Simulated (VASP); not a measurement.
Runs of VASP 6.6.1 on BiTe. The structure is that of space group R-3m (No. 166), or close to it. The cells are those of the table. 

```tsv
cell	gap on the mesh (eV)	pressure (GPa)
a = 4.474 Å, angles 65.6°, 2 atoms	none	-1.9
a = 4.493 Å, angles 65.3°, 2 atoms	none	(a)
a = 4.378 Å, angles 67.2°, 2 atoms	none	-0.6
a = 4.455 Å, angles 65.9°, 2 atoms	none	(b)
a = 4.226 Å, angles 70.0°, 2 atoms	none	1.8
```

Alike in all rows: task single point; level PBE; potentials or basis VASP PAW PBE potentials, release 64 (Bi_d, Te); no spin polarisation; k mesh 12 × 12 × 12; cutoff (eV) 520; smearing gaussian 0.15 eV.

Question: Fill in the values left out.

Answer: (a) -2.1; (b) -1.6.

Caveats: spin-orbit coupling is left out, which moves the levels of the heavy elements; an odd number of electrons without spin polarisation forces a metal; a magnetic or distorted state may lie lower.

A k mesh can miss the band edges, and the runs leave out spin-orbit coupling on Bi, Te.

A gap of «none» marks levels without a gap at the run's occupations.

Cost: 5 timed runs behind this (PBE single point; inputs of 2 atoms) needed 60 to 97 s of wall time each (median 85 s), on one MPI rank of Intel Xeon 6975P-C (Granite Rapids). Launch command: `mpirun -np 1 vasp_std > vasp.out`. The hosts were shared with other jobs.
